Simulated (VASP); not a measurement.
# PbS (Pm-3m) in VASP: notebook, part 3 of 3

VASP 6.6.1. The steps go on from the part before.

## 5. Relaxation of cell and atoms, RPBE+D3(BJ)

File INCAR:

```
  PREC = Accurate
  ENCUT = 600
  EDIFF = 1E-7
  ISMEAR = -1
  SIGMA = 0.05
  LREAL = F
  LASPH = T
  NELM = 100
  ALGO = Normal
  ISIF = 3
  LWAVE = F
  LCHARG = F
  GGA = RP
  IVDW = 12
  IBRION = 2
  NSW = 60
  EDIFFG = -0.01
```

File KPOINTS:

```
Automatic mesh
0
Gamma
  7 7 7
```

File POSCAR:

```
PbS
1.0
    3.6536590000      0.0000000000      0.0000000000
    0.0000000000      3.6536590000      0.0000000000
    0.0000000000      0.0000000000      3.6536590000
Pb S
1 1
Direct
    0.0000000000      0.0000000000      0.0000000000
    0.5000000000      0.5000000000      0.5000000000
```

Potentials or basis: VASP PAW PBE potentials, release 64 (Pb_d, S).

Command:

```bash
$ cat potpaw_PBE.64/Pb_d/POTCAR potpaw_PBE.64/S/POTCAR > POTCAR
$ mpirun -np 1 vasp_std > vasp.out
```

OUTCAR:

```text
PREC = Accurate
   ENCUT = 600
   EDIFF = 1E-7
   ISMEAR = -1
   LREAL = F
   LASPH = T
   NELM = 100
   ISIF = 3
   GGA = RP
   IVDW = 12
   IBRION = 2
   NSW = 60
   EDIFFG = -0.01
 IVDW          = 12

 ion  position               nearest neighbor table
   1  0.000  0.000  0.000-   2 3.16   2 3.16   2 3.16   2 3.16   2 3.16   2 3.16   2 3.16   2 3.16

   2  0.500  0.500  0.500-   1 3.16   1 3.16   1 3.16   1 3.16   1 3.16   1 3.16   1 3.16   1 3.16

  LATTYP: Found a simple cubic cell.
 ALAT       =     3.6536590000

  Lattice vectors:

 A1 = (   3.6536590000,   0.0000000000,   0.0000000000)
 A2 = (   0.0000000000,   3.6536590000,   0.0000000000)
 A3 = (   0.0000000000,   0.0000000000,   3.6536590000)

Analysis of symmetry for initial positions (statically):
=====================================================================
 Subroutine PRICEL returns:
 Original cell was already a primitive cell.

 Routine SETGRP: Setting up the symmetry group for a
 simple cubic supercell.

 Subroutine GETGRP returns: Found 48 space group operations
 (whereof 48 operations were pure point group operations)
 out of a pool of 48 trial point group operations.

The static configuration has the point symmetry O_h .

Analysis of symmetry for dynamics (positions and initial velocities):
=====================================================================
 Subroutine PRICEL returns:
 Original cell was already a primitive cell.

 Routine SETGRP: Setting up the symmetry group for a
 simple cubic supercell.

 Subroutine GETGRP returns: Found 48 space group operations
 (whereof 48 operations were pure point group operations)
 out of a pool of 48 trial point group operations.

The dynamic configuration has the point symmetry O_h .

 Subroutine INISYM returns: Found 48 space group operations
 (whereof 48 operations are pure point group operations),
 and found     1 'primitive' translations

----------------------------------------------------------------------------------------

                                     Primitive cell

  volume of cell :      48.7735

  direct lattice vectors                    reciprocal lattice vectors
     3.653659000  0.000000000  0.000000000     0.273698230  0.000000000  0.000000000
     0.000000000  3.653659000  0.000000000     0.000000000  0.273698230  0.000000000
     0.000000000  0.000000000  3.653659000     0.000000000  0.000000000  0.273698230

  length of vectors
     3.653659000  3.653659000  3.653659000     0.273698230  0.273698230  0.273698230

  position of ions in fractional coordinates (direct lattice)
     0.000000000  0.000000000  0.000000000
     0.500000000  0.500000000  0.500000000

  ion indices of the primitive-cell ions
   primitive index   ion index
                 1           1
                 2           2

----------------------------------------------------------------------------------------

 KPOINTS: Automatic mesh

Automatic generation of k-mesh.
 Grid dimensions read from file:
 generate k-points for:    7    7    7

 Generating k-lattice:

  Cartesian coordinates                     Fractional coordinates (reciprocal lattice)
     0.039099747  0.000000000  0.000000000     0.142857143  0.000000000  0.000000000
[... 41 lines left out ...]
   ions per type =               1   1
   NGX,Y,Z   is equivalent  to a cutoff of  13.65, 13.65, 13.65 a.u.
   NGXF,Y,Z  is equivalent  to a cutoff of  27.30, 27.30, 27.30 a.u.
 SYSTEM =  unknown system
   PREC   = accura    normal or accurate (medium, high low for compatibility)
   ISTART =      0    job   : 0-new  1-cont  2-samecut
   ICHARG =      2    charge: 1-file 2-atom 10-const
   ISPIN  =      1    spin polarized calculation?
   LNONCOLLINEAR =      F non collinear calculations
   LSORBIT =      F    spin-orbit coupling
   LASPH  =      T    aspherical Exc in radial PAW
   ENCUT  =  600.0 eV  44.10 Ry    6.64 a.u.   7.30  7.30  7.30*2*pi/ulx,y,z
   NELM   =    100;   NELMIN=  2; NELMDL= -5     # of ELM steps
   EDIFF  = 0.1E-06   stopping-criterion for ELM
   LREAL  =      F    real-space projection
   EDIFFG = -.1E-01   stopping-criterion for IOM
   NSW    =     60    number of steps for IOM
   IBRION =      2    ionic relax: 0-MD 1-quasi-New 2-CG
   NFREE  =      1    steps in history (QN), initial steepest desc. (CG)
   ISIF   =      3    stress and relaxation
   ISYM   =      2    0-nonsym 1-usesym 2-fastsym
   POTIM  = 0.5000    time-step for ionic-motion
   TEBEG  =    0.0;   TEEND  =   0.0 temperature during run
   PSTRESS=    0.0 pullay stress
   NELECT =      20.0000    total number of electrons
   NUPDOWN=      -1.0000    fix difference up-down
   EMIN   =  10.00;   EMAX   =-10.00  energy-range for DOS
   EFERMI =   0.00;   METHOD = LEGACY
   ISMEAR =    -1;   SIGMA  =   0.05  broadening in eV -4-tet -1-fermi 0-gaus
   EFERMI_NEDOS =   21; number of points for ismear=-14 and -15
   IALGO  =     38    algorithm
   IMIX   =      4    mixing-type and parameters
     AMIX     =   0.40;   BMIX     =  1.00
     AMIX_MAG =   1.60;   BMIX_MAG =  1.00
  volume/ion in A,a.u.               =      24.39       164.57
  Fermi-wavevector in a.u.,A,eV,Ry     =   1.216252  2.298383 20.126668  1.479268
  Thomas-Fermi vector in A             =   2.351612
   LORBIT       =      0    0 simple, 1 ext, 2 COOP (PROOUT), +10 PAW based schemes
   GGA     = RP    functional components
   LHFCALC =     F    Hartree Fock is set to
   AEXX    =    0.0000 exact exchange contribution
   IVDW    =    12    specifies the selected vdW correction
   LEPSILON=     F    determine dielectric tensor
   LRPA    =     F    only Hartree local field effects (RPA)
 conjugate gradient relaxation of ions
 non-spin polarized calculation
  energy-cutoff  :      600.00
  volume of cell :       48.77
 maximum number of plane-waves:      1647
 NGX is ok and might be reduce to    30
   NGX = 15   NGY = 15   NGZ = 15

--------------------------------------- Ionic step        1  -------------------------------------------

 number of electron      19.9999998 magnetization

 Free energy of the ion-electron system (eV)
  ---------------------------------------------------
  ext. energy  EPLUGINS =         0.00000000
  ---------------------------------------------------
  free energy    TOTEN  =        -7.53896064 eV

  energy without entropy =       -7.53317467  energy(sigma->0) =       -7.53606765

------------------------ aborting loop because EDIFF is reached ----------------------------------------

 Edisp (eV)   -3.49660

 E8    (eV) :    -2.2880
[... 71 lines left out ...]
--------------------------------------- Ionic step        3  -------------------------------------------

 number of electron      19.9999997 magnetization

 E-fermi :  10.0130     XC(G=0): -11.4455

 val. band max:        9.9036459984   @ k =   0.1429   0.1429   0.1429
 cond. band min:      10.0379683274   @ k =   0.2857   0.1429   0.1429
 fundamental gap:      0.1343223290
 Fermi energy:        10.0129965361

 k-point     1 :       0.0000    0.0000    0.0000
  band No.  band energies     occupation
      1      -7.4052      2.00000
      2      -7.4052      2.00000
      3      -6.9397      2.00000
      4      -6.9397      2.00000
      5      -6.9397      2.00000
      6      -5.6364      2.00000
      7       4.0116      2.00000
      8       7.3337      2.00000
      9       7.3337      2.00000
     10       7.3337      2.00000
     11      14.8245      0.00000
     12      14.8245      0.00000
     13      18.6237      0.00000
     14      18.6237      0.00000
[... 354 lines left out ...]
  FREE ENERGIE OF THE ION-ELECTRON SYSTEM (eV)
  ---------------------------------------------------
  free  energy   TOTEN  =       -11.8321089858 eV

  energy  without entropy=      -11.8261582859  energy(sigma->0) =      -11.82913364

[... ionic steps 4 to 11 ...]

--------------------------------------- Ionic step       12  -------------------------------------------

 number of electron      19.9999998 magnetization

------------------------ aborting loop because EDIFF is reached ----------------------------------------
[... 75 lines left out ...]
--------------------------------------- Ionic step       14  -------------------------------------------

 number of electron      19.9999997 magnetization

 Free energy of the ion-electron system (eV)
  ---------------------------------------------------
  ext. energy  EPLUGINS =         0.00000000
  ---------------------------------------------------
  free energy    TOTEN  =        -6.63877662 eV

  energy without entropy =       -6.63282492  energy(sigma->0) =       -6.63580077

 E-fermi :   9.9812     XC(G=0): -11.4356

 val. band max:        9.8723584481   @ k =   0.1429   0.1429   0.1429
 cond. band min:      10.0060358830   @ k =   0.2857   0.1429   0.1429
 fundamental gap:      0.1336774349
 Fermi energy:         9.9811909749

 k-point     1 :       0.0000    0.0000    0.0000
  band No.  band energies     occupation
      1      -7.4292      2.00000
      2      -7.4292      2.00000
      3      -6.9663      2.00000
      4      -6.9663      2.00000
      5      -6.9663      2.00000
      6      -5.6459      2.00000
      7       3.9761      2.00000
      8       7.3124      2.00000
      9       7.3124      2.00000
     10       7.3124      2.00000
     11      14.8006      0.00000
     12      14.8006      0.00000
     13      18.5785      0.00000
     14      18.5785      0.00000
[... 354 lines left out ...]
  FREE ENERGIE OF THE ION-ELECTRON SYSTEM (eV)
  ---------------------------------------------------
  free  energy   TOTEN  =       -11.8321391748 eV

  energy  without entropy=      -11.8261874765  energy(sigma->0) =      -11.82916333

 reached required accuracy - stopping structural energy minimisation
```

Run time: 52 s. Hardware: 1 thread of Intel Xeon 6975P-C (Granite Rapids), shared host; peak memory 0.19 GiB.

Results:

```
Free energy                            : -11.8321 eV
Relaxed volume                         : 18.64 Å³/atom
Relaxed cell                           : a = 3.341 Å, b = 3.341 Å, c = 3.341 Å, α = 90.00°, β = 90.00°, γ = 90.00°
Space group after relaxing (to 0.05 Å) : Pm-3m (No. 221)
Energy gained by relaxing              : 398.3 meV/atom
Ionic steps                            : 14
Pressure after relaxing                : 0.0 GPa
Band gap on the k mesh                 : zero (band 10 reaches 10.01 eV, above the bottom of band 11 at 9.05 eV)
Dispersion energy per atom             : -2.597 eV
```

The path:
| step | energy change (eV) | largest force (eV/Å) | pressure (GPa) | volume (Å³) |
| --- | --- | --- | --- | --- |
| 1 | 0.0000 | 0.0000 | -16.59 | 48.77 |
| 2 | -0.5808 | 0.0000 | 17.30 | 33.03 |
| 3 | -0.7965 | 0.0000 | 0.19 | 37.21 |
| 4 | -0.7963 | 0.0000 | -0.50 | 37.42 |
| 5 | -0.7964 | 0.0000 | -0.48 | 37.42 |
| 6 | -0.7964 | 0.0000 | -0.41 | 37.40 |
| 7 | -0.7964 | 0.0000 | -0.41 | 37.39 |
| 8 | -0.7964 | 0.0000 | -0.41 | 37.39 |
| 9 | -0.7964 | 0.0000 | -0.40 | 37.39 |
| 10 | -0.7964 | 0.0000 | -0.39 | 37.39 |
| 11 | -0.7964 | 0.0000 | -0.37 | 37.38 |
| 12 | -0.7965 | 0.0000 | -0.32 | 37.37 |
| 13 | -0.7965 | 0.0000 | -0.23 | 37.34 |
| 14 | -0.7966 | 0.0000 | -0.04 | 37.28 |

Final structure:
```
Pb S
1.0
     3.34060    0.00000    0.00000
     0.00000    3.34060    0.00000
     0.00000    0.00000    3.34060
Pb S
1 1
Direct
  0.00000 0.00000 0.00000
  0.50000 0.50000 0.50000
```

Caveat: the volume moved by over 15 % at a fixed basis, so the end points are rough; the PAW data sets were made with another functional, which shifts forces and pressure a little; spin-orbit coupling is left out, which moves the levels of the heavy elements; pairwise dispersion overbinds metals, which lowers pressure and volume.

## 6. Relaxation of cell and atoms, RPBE+D4

File INCAR:

```
SYSTEM = PbS
PREC = Accurate
ENCUT = 600
EDIFF = 1E-6
ISMEAR = -1
SIGMA = 0.05
LREAL = .False.
LASPH = .True.
NELM = 100
ALGO = Normal
ISIF = 3
LWAVE = .False.
LCHARG = .False.
GGA = RP
IVDW = 13
IBRION = 2
NSW = 60
EDIFFG = -0.01
```

File KPOINTS:

```
Automatic mesh
0
Gamma
  7 7 7
  0 0 0
```

POSCAR is that of step 5.

Potentials or basis: VASP PAW PBE potentials, release 64 (Pb_d, S).

Command:

```bash
$ cat potpaw_PBE.64/Pb_d/POTCAR potpaw_PBE.64/S/POTCAR > POTCAR
$ mpirun -np 1 vasp_std > vasp.out
```

It took 17 s on 1 thread of Intel Xeon 6975P-C (Granite Rapids), shared host; peak memory 0.18 GiB.

It converged, with:

```yaml
Free_energy: -9.1318 eV
Relaxed_volume: 23.36 Å³/atom
Relaxed_cell: a = 3.601 Å, b = 3.601 Å, c = 3.601 Å, α = 90.00°, β = 90.00°, γ = 90.00°
Space_group_after_relaxing_to_0.05_Å: Pm-3m (No. 221)
Energy_gained_by_relaxing: 7.3 meV/atom
Ionic_steps: 3
Pressure_after_relaxing: 0.0 GPa
Dispersion_energy_per_atom: -0.818 eV
```

The path:
```tsv
step	energy change (eV)	largest force (eV/Å)	pressure (GPa)	volume (Å³)
1	0.0000	0.0000	-2.22	48.77
2	-0.0144	0.0000	0.34	46.42
3	-0.0147	0.0000	0.00	46.71
```

Final structure:
```cif
data_structure
_symmetry_space_group_name_H-M 'P 1'
_symmetry_Int_Tables_number 1
_cell_length_a 3.6014
_cell_length_b 3.6014
_cell_length_c 3.6014
_cell_angle_alpha 90.000
_cell_angle_beta 90.000
_cell_angle_gamma 90.000
_cell_volume 46.71
loop_
_atom_site_label
_atom_site_type_symbol
_atom_site_fract_x
_atom_site_fract_y
_atom_site_fract_z
_atom_site_occupancy
Pb1 Pb 0.00000 0.00000 0.00000 1
S1 S 0.50000 0.50000 0.50000 1
```

Levels at points of the mesh, in eV from the Fermi level:
```tsv
k point	band 7	band 8	band 9	band 10	band 11	band 12	band 13	band 14
(0.00, 0.00, 0.00)	-6.51	-1.65	-1.65	-1.65	5.52	5.52	6.96	6.96
```

Caveat: the PAW data sets were made with another functional, which shifts forces and pressure a little; spin-orbit coupling is left out, which moves the levels of the heavy elements; pairwise dispersion overbinds metals, which lowers pressure and volume.

## 7. Summary

| level | gap on the mesh (eV) | pressure (GPa) | relaxed volume (Å³/atom) |
| --- | --- | --- | --- |
| PBE+D4 | - | 0.0 | 23.35 |
| PBEsol+D3(BJ) | none | 0.0 | 21.89 |
| PBEsol+D4 | none | 0.0 | 22.28 |
| RPBE+D3(BJ) | none | 0.0 | 18.64 |
| RPBE+D4 | - | 0.0 | 23.36 |

Alike in all rows: task relaxation of cell and atoms; potentials or basis VASP PAW PBE potentials, release 64 (Pb_d, S); no spin polarisation; cell relaxed; k mesh 7 × 7 × 7; cutoff (eV) 600; smearing fermi-dirac 0.05 eV.

Caveats: spin-orbit coupling is left out, which moves the levels of the heavy elements; pairwise dispersion overbinds metals, which lowers pressure and volume; the PAW data sets were made with another functional, which shifts forces and pressure a little (some runs); the volume moved by over 15 % at a fixed basis, so the end points are rough (some runs).

Total energies depend on the potentials used, so only differences within one code and one set of settings carry meaning.
